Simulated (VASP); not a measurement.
Here is a VASP 6.6.1 calculation.

The input INCAR:

```
PREC = Accurate
ENCUT = 520
EDIFF = 1E-6
ISMEAR = -1
SIGMA = 0.1
LREAL = F
LASPH = T
NELM = 80
ALGO = Normal
ISIF = 2
LWAVE = F
LCHARG = F
GGA = RE
NBANDS = 71
```

The input KPOINTS:

```
regular mesh
0
Gamma
  3 3 3
```

File POSCAR:

```
Hg3P2S2
1.0
   -4.1483760000      4.1483760000      4.1483760000
    4.1483760000     -4.1483760000      4.1483760000
    4.1483760000      4.1483760000     -4.1483760000
P S Hg
4 4 6
Direct
    0.0709247426      0.0777409039      0.0843014230
    0.5008709432      0.0088030834      0.3911910348
    0.4345681298      0.4994069969      0.0117091604
   -0.0242732337      0.4073400049      0.4921084781
    0.6001930635      0.6009333532      0.5930829317
    0.4931619024      0.0010853645      0.9169336386
    0.8954131689      0.4932092703     -0.0159667301
    0.0254996172      0.9306641924      0.5159546772
    0.2554892565      0.5859494173      0.3297403610
    0.7455486195      0.9169681099      0.1735005458
    0.3233172451      0.2483706877      0.5768704428
    0.1660144837      0.7447038311      0.9231284724
    0.5847367741      0.3363856121      0.2520487535
    0.9253787506      0.1645201640      0.7463073502
```

Potentials or basis: VASP PAW PBE potentials, release 64 (P, S, Hg).

Command:

```bash
$ cat potpaw_PBE.64/P/POTCAR potpaw_PBE.64/S/POTCAR potpaw_PBE.64/Hg/POTCAR > POTCAR
$ mpirun -np 1 vasp_std > vasp.out
```

(1) Predict the band gap on the k mesh.

(2) Predict the largest force.

(3) What does it give for the pressure?

Answers

(1) zero (bands 58 and 59 overlap by 0.48 eV).

(2) 2.003 eV/Å.

(3) 8.9 GPa.

Caveat: the cell stands under pressure; the PAW data sets were made with another functional, which shifts forces and pressure a little; spin-orbit coupling is left out, which moves the levels of the heavy elements.

Timing: the revPBE single point behind this (14 atoms in its input) took 8.4 min of wall time on one MPI rank of Intel Xeon 8481C. The host was shared with other jobs, which can slow a run.
